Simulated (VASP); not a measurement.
# In3Pt5 (P1) in VASP: a series of runs

The runs below take In3Pt5 through single point, with PBEsol.

Everything below comes from runs of VASP 6.6.1. Logs are shortened: lines on timing, memory, paths and dates and some standing lists are left out, and cuts for length are marked.

**1. The cell of the first run**

The typed cell holds 32 atoms: a = 8.233 Å, b = 8.233 Å, c = 11.096 Å, α = 90.00°, β = 90.00°, γ = 120.00°.

**2. Single point, PBEsol (atoms moved at random)**

The input, INCAR:

```
SYSTEM = In3Pt5
GGA = PS
ISMEAR = 1
SIGMA = 0.1
LWAVE = .FALSE.
LCHARG = .FALSE.
ISIF = 2
ISYM = 0
PREC = Normal
LASPH = .TRUE.
LREAL = Auto
ALGO = Normal
EDIFF = 1E-5
NELM = 120
GGA_COMPAT = .FALSE.
ENCUT = 280
ROPT = -0.00025 -0.00025
```

The input, KPOINTS:

```
k-points
0
Gamma
  1 1 1
```

The input, POSCAR:

```
In3Pt5
1.0
    8.2325348624      0.0000000000      0.0000000000
   -4.1162674312      7.1295843284      0.0000000000
    0.0000000000      0.0000000000     11.0957190000
Pt In
20 12
Direct
   -0.0015070000      0.0035600000     -0.0037980000
    0.0042130000      0.5078450000     -0.0007520000
    0.4999370000     -0.0002560000     -0.0030380000
    0.5057580000      0.4991230000     -0.0026120000
    0.1605950000      0.3295230000      0.8824530000
    0.1604970000      0.8278220000      0.8805980000
    0.6681570000      0.3320990000      0.8812160000
    0.6704780000      0.8357270000      0.8766380000
    0.1741720000      0.3363350000      0.3747070000
    0.1644080000      0.8302530000      0.3765440000
    0.6619710000      0.3294260000      0.3722020000
    0.6687100000      0.8343300000      0.3728920000
    0.1653990000      0.3383680000      0.6254970000
    0.1691570000      0.8384990000      0.6282610000
    0.6758780000      0.3390790000      0.6287510000
    0.6642200000      0.8310220000      0.6233660000
    0.1679520000      0.3312680000      0.1173860000
    0.1737220000      0.8394380000      0.1201460000
    0.6649530000      0.3281240000      0.1199120000
    0.6664880000      0.8340530000      0.1271580000
    0.3386520000      0.1711690000      0.7690590000
    0.3340490000      0.6731630000      0.7613170000
    0.8402450000      0.1743280000      0.7689020000
    0.8294490000      0.6615460000      0.7646800000
    0.3349560000      0.1673240000      0.2351370000
    0.3321910000      0.6655580000      0.2351950000
    0.8300200000      0.1622690000      0.2338520000
    0.8302440000      0.6610040000      0.2325670000
    0.0030910000      0.0033110000      0.5032700000
    0.0055160000      0.5051720000      0.4995350000
    0.4968090000     -0.0052590000      0.5006140000
    0.5012310000      0.4999080000      0.5014370000
```

Potentials or basis: VASP PAW PBE potentials, release 64 (Pt, In_d).

Run with:

```console
cat potpaw_PBE.64/Pt/POTCAR potpaw_PBE.64/In_d/POTCAR > POTCAR
mpirun -np 8 vasp_std > vasp.out
```

OUTCAR:

```text
SYSTEM = In3Pt5
   GGA = PS
   ISMEAR = 1
   ISIF = 2
   ISYM = 0
   PREC = Normal
   LASPH = .TRUE.
   LREAL = Auto
   EDIFF = 1E-5
   NELM = 120
   ENCUT = 280

 Found      1 irreducible k-points:

 Following reciprocal coordinates:
            Coordinates               Weight
  0.000000  0.000000  0.000000      1.000000
   k-points           NKPTS =      1   k-points in BZ     NKDIM =      1   number of bands    NBANDS=    216
   number of dos      NEDOS =    301   number of ions     NIONS =     32
   total plane-waves  NPLWV =  62208
   dimension x,y,z NGX =    36 NGY =   36 NGZ =   48
   dimension x,y,z NGXF=    72 NGYF=   72 NGZF=   96
   ions per type =              20  12
   NGX,Y,Z   is equivalent  to a cutoff of   7.27,  7.27,  7.19 a.u.
   NGXF,Y,Z  is equivalent  to a cutoff of  14.54, 14.54, 14.38 a.u.
 SYSTEM =  In3Pt5
   PREC   = normal    normal or accurate (medium, high low for compatibility)
   ISTART =      0    job   : 0-new  1-cont  2-samecut
   ICHARG =      2    charge: 1-file 2-atom 10-const
   ISPIN  =      1    spin polarized calculation?
   LNONCOLLINEAR =      F non collinear calculations
   LSORBIT =      F    spin-orbit coupling
   LASPH  =      T    aspherical Exc in radial PAW
   ENCUT  =  280.0 eV  20.58 Ry    4.54 a.u.  11.23 11.23 15.14*2*pi/ulx,y,z
   NELM   =    120;   NELMIN=  2; NELMDL= -5     # of ELM steps
   EDIFF  = 0.1E-04   stopping-criterion for ELM
   LREAL  =      T    real-space projection
   EDIFFG = 0.1E-03   stopping-criterion for IOM
   NSW    =      0    number of steps for IOM
   IBRION =     -1    ionic relax: 0-MD 1-quasi-New 2-CG
   NFREE  =      0    steps in history (QN), initial steepest desc. (CG)
   ISIF   =      2    stress and relaxation
   ISYM   =      0    0-nonsym 1-usesym 2-fastsym
   POTIM  = 0.5000    time-step for ionic-motion
   TEBEG  =    0.0;   TEEND  =   0.0 temperature during run

   SCALEE = 1.0000    scale energy and forces
   PSTRESS=    0.0 pullay stress
   NELECT =     356.0000    total number of electrons
   NUPDOWN=      -1.0000    fix difference up-down
   EMIN   =  10.00;   EMAX   =-10.00  energy-range for DOS
   EFERMI =   0.00;   METHOD = LEGACY
   ISMEAR =     1;   SIGMA  =   0.10  broadening in eV -4-tet -1-fermi 0-gaus
   EFERMI_NEDOS =   21; number of points for ismear=-14 and -15
   IALGO  =     38    algorithm
   IMIX   =      4    mixing-type and parameters
     AMIX     =   0.40;   BMIX     =  1.00
     AMIX_MAG =   1.60;   BMIX_MAG =  1.00
  volume/ion in A,a.u.               =      20.35       137.34
  Fermi-wavevector in a.u.,A,eV,Ry     =   1.338568  2.529527 24.378431  1.791764
  Thomas-Fermi vector in A             =   2.467028
   LORBIT       =      0    0 simple, 1 ext, 2 COOP (PROOUT), +10 PAW based schemes
   GGA     = PS    functional components
   LHFCALC =     F    Hartree Fock is set to
   AEXX    =    0.0000 exact exchange contribution
   IVDW    =     0    specifies the selected vdW correction
   LEPSILON=     F    determine dielectric tensor
   LRPA    =     F    only Hartree local field effects (RPA)

   CSHIFT  =0.1000    complex shift for real part using Kramers Kronig

   OMEGAMAX=  -1.0    maximum frequency
 non-spin polarized calculation
 Methfessel and Paxton  Order N= 1 SIGMA  =   0.10
  energy-cutoff  :      280.00
  volume of cell :      651.26
 maximum number of plane-waves:      6931
   NGX = 23   NGY = 23   NGZ = 31

 number of electron     355.9999780 magnetization

 Free energy of the ion-electron system (eV)
  ---------------------------------------------------
  ext. energy  EPLUGINS =         0.00000000
  ---------------------------------------------------
  free energy    TOTEN  =      -180.69523950 eV

  energy without entropy =     -180.67622834  energy(sigma->0) =     -180.68890244

 E-fermi :   7.3191     XC(G=0): -11.6025

 val. band max:        7.1944265376   @ k =   0.0000   0.0000   0.0000
 cond. band min:       7.3325425141   @ k =   0.0000   0.0000   0.0000
 fundamental gap:      0.1381159766
 Fermi energy:         7.3191204042

 k-point     1 :       0.0000    0.0000    0.0000
  band No.  band energies     occupation
      1      -6.2375      2.00000
      2      -6.2318      2.00000
      3      -6.2311      2.00000
      4      -6.2277      2.00000
      5      -6.2195      2.00000
      6      -6.2149      2.00000
[... 182 lines left out ...]
    189       8.8418     -0.00000
    190       8.8560     -0.00000
 [bands above 190 left out]

------------------------ aborting loop because EDIFF is reached ----------------------------------------

  FORCE on cell =-STRESS in cart. coord.  units (eV):
  Direction    XX          YY          ZZ          XY          YZ          ZX
  --------------------------------------------------------------------------------------
  -------------------------------------------------------------------------------------
  Total       -5.9712420     -5.1245149    -41.6921023     -0.3465043      0.8037955      0.6526244
  in kB      -14.6900076    -12.6069522   -102.5678232     -0.8524441      1.9774382      1.6055383
  external PRESSURE =     -43.2882610 kB  Pullay stress =       0.0000000 kB

 VOLUME and BASIS-vectors are now :
 -----------------------------------------------------------------------------
  energy-cutoff  :      280.00
  volume of cell :      651.26
      direct lattice vectors                 reciprocal lattice vectors
     8.232534862  0.000000000  0.000000000     0.121469270  0.070130316  0.000000000
    -4.116267431  7.129584328  0.000000000     0.000000000  0.140260631  0.000000000
     0.000000000  0.000000000 11.095719000     0.000000000  0.000000000  0.090124849

 POSITION                                       TOTAL-FORCE (eV/Angst)
 -----------------------------------------------------------------------------------
      8.20547      0.02538     11.05358         0.008327     -0.178168      0.068493
     -2.05574      3.62072     11.08738         0.044751     -0.236454      0.181438
      0.00054      7.12776     11.06201         0.040066     -0.180076     -0.150437
      2.10915      3.55854     11.06674        -0.226925      0.084756      0.013189
     -0.03430      2.34936      9.79145         0.396631      0.552230      0.703620
     -2.08624      5.90203      9.77087         0.008274      0.294538      0.886263
[... 24 lines left out ...]
     -0.00462      7.09209      5.55467         0.062204      0.280150      0.050463
      2.06865      3.56414      5.56380         0.158243     -0.051124      0.101022
 -----------------------------------------------------------------------------------
    total drift:                               -0.000642     -0.016914      0.007698

  FREE ENERGIE OF THE ION-ELECTRON SYSTEM (eV)
  ---------------------------------------------------
  free  energy   TOTEN  =      -180.6952394959 eV

  energy  without entropy=     -180.6762283358  energy(sigma->0) =     -180.68890244
```

OSZICAR:

```text
N       E                     dE             d eps       ncg     rms          rms(c)
DAV:   1     0.333861201366E+04    0.33386E+04   -0.10340E+05   432   0.134E+03
DAV:   2     0.343445654146E+03   -0.29952E+04   -0.28637E+04   456   0.403E+02
DAV:   3    -0.145607496977E+03   -0.48905E+03   -0.43745E+03   456   0.176E+02
[... 12 lines left out ...]
DAV:  16    -0.180696143747E+03    0.30300E-02   -0.13024E-02   464   0.452E-01    0.282E-01
DAV:  17    -0.180695358372E+03    0.78538E-03   -0.26595E-03   512   0.237E-01    0.103E-01
DAV:  18    -0.180695284161E+03    0.74210E-04   -0.56972E-04   504   0.112E-01    0.887E-02
DAV:  19    -0.180695247847E+03    0.36314E-04   -0.17671E-04   448   0.543E-02    0.541E-02
DAV:  20    -0.180695239496E+03    0.83516E-05   -0.47067E-05   352   0.279E-02
   1 F= -.18069524E+03 E0= -.18068890E+03  d E =-.190112E-01
```

It took 22 s on 8 MPI ranks of Intel Xeon Platinum 8488C (Sapphire Rapids), shared host; peak memory 0.14 GiB.

What came out:

```yaml
Free_energy: -180.6952 eV
Pressure: -4.3 GPa
Largest_force: 1.177 eV/Å
```

Forces on the atoms (eV/Å):
```
Pt   0.008 -0.178  0.068
Pt   0.045 -0.236  0.181
Pt   0.040 -0.180 -0.150
Pt  -0.227  0.085  0.013
Pt   0.397  0.552  0.704
Pt   0.008  0.295  0.886
Pt   0.113  0.059  1.047
Pt  -0.135 -0.128  0.982
Pt  -0.203 -0.001 -0.276
Pt  -0.110  0.173 -0.442
Pt   0.246  0.133  0.134
Pt   0.068 -0.051 -0.064
Pt   0.117 -0.026  0.229
Pt  -0.135 -0.090  0.206
Pt  -0.027 -0.217 -0.176
Pt   0.123  0.107  0.366
Pt  -0.114  0.076 -0.569
Pt  -0.258 -0.215 -0.753
Pt   0.089  0.032 -0.923
Pt   0.057 -0.198 -1.159
In  -0.210 -0.029 -0.714
In   0.161 -0.242 -0.327
In  -0.150 -0.325 -0.900
In  -0.005  0.223 -0.594
In  -0.153  0.063  0.690
In  -0.168 -0.184  0.431
In   0.247  0.520  0.614
In   0.286  0.068  0.421
In  -0.119 -0.052 -0.019
In  -0.212 -0.263 -0.059
In   0.062  0.280  0.050
In   0.158 -0.051  0.101
```

Stress tensor (GPa, compression positive):
```
 -1.47  -0.09   0.16
 -0.09  -1.26   0.20
  0.16   0.20 -10.26
```

Caveat: the k points lie up to 0.88 Å⁻¹ apart; the cell differs from its parent crystal (atoms moved at random); the cutoff is under 1.25 times the usual one of these potentials, so pressure, stress and relaxed cells hold a basis-set (Pulay) error; the PAW data sets were made with another functional, which shifts forces and pressure a little; spin-orbit coupling is left out, which moves the levels of the heavy elements.

**3. Single point, PBEsol (atoms moved at random)**

The input, INCAR:

```
SYSTEM = In3Pt5
GGA = PS
ISMEAR = 1
SIGMA = 0.1
LWAVE = .FALSE.
LCHARG = .FALSE.
ISIF = 2
ISYM = 0
PREC = Accurate
LASPH = .TRUE.
LREAL = .FALSE.
ALGO = Normal
EDIFF = 1E-7
NELM = 120
GGA_COMPAT = .FALSE.
ENCUT = 380
```

KPOINTS is that of step 2.

POSCAR is that of step 2.

Potentials or basis: VASP PAW PBE potentials, release 64 (Pt, In_d).

Run with:

```console
cat potpaw_PBE.64/Pt/POTCAR potpaw_PBE.64/In_d/POTCAR > POTCAR
mpirun -np 8 vasp_std > vasp.out
```

Run time: 66 s. Hardware: 8 MPI ranks of Intel Xeon Platinum 8488C (Sapphire Rapids), shared host; peak memory 0.18 GiB.

Results (log left out):

```yaml
Free_energy: -180.4888 eV
Pressure: -4.3 GPa
Largest_force: 1.176 eV/Å
```

Forces in eV/Å, atoms in the order of the input:
```
Pt   0.009 -0.184  0.066
Pt   0.043 -0.238  0.182
Pt   0.042 -0.183 -0.156
Pt  -0.226  0.086  0.010
Pt   0.400  0.556  0.694
Pt   0.007  0.298  0.879
Pt   0.115  0.059  1.040
Pt  -0.135 -0.129  0.983
Pt  -0.201 -0.001 -0.280
Pt  -0.110  0.174 -0.441
Pt   0.246  0.132  0.133
Pt   0.068 -0.052 -0.064
Pt   0.117 -0.026  0.233
Pt  -0.135 -0.090  0.211
Pt  -0.027 -0.220 -0.175
Pt   0.123  0.108  0.365
Pt  -0.114  0.077 -0.555
Pt  -0.261 -0.216 -0.743
Pt   0.090  0.033 -0.917
Pt   0.057 -0.199 -1.157
In  -0.212 -0.032 -0.713
In   0.165 -0.243 -0.322
In  -0.150 -0.329 -0.900
In  -0.004  0.231 -0.587
In  -0.160  0.059  0.682
In  -0.166 -0.180  0.422
In   0.249  0.527  0.613
In   0.286  0.073  0.420
In  -0.121 -0.057 -0.015
In  -0.212 -0.264 -0.061
In   0.063  0.282  0.052
In   0.156 -0.052  0.104
```

Stress tensor (GPa, compression positive):
```
 -1.49  -0.09   0.16
 -0.09  -1.28   0.20
  0.16   0.20 -10.25
```

Levels at points of the mesh, in eV from the Fermi level:
```
           k point  band 173  band 174  band 175  band 176  band 177  band 178  band 179  band 180  band 181  band 182
(0.00, 0.00, 0.00)     -0.26     -0.23     -0.14     -0.13     -0.12      0.01      0.03      0.03      0.08      0.09
```

Caveat: the k points lie up to 0.88 Å⁻¹ apart; the cell differs from its parent crystal (atoms moved at random); the PAW data sets were made with another functional, which shifts forces and pressure a little; spin-orbit coupling is left out, which moves the levels of the heavy elements.
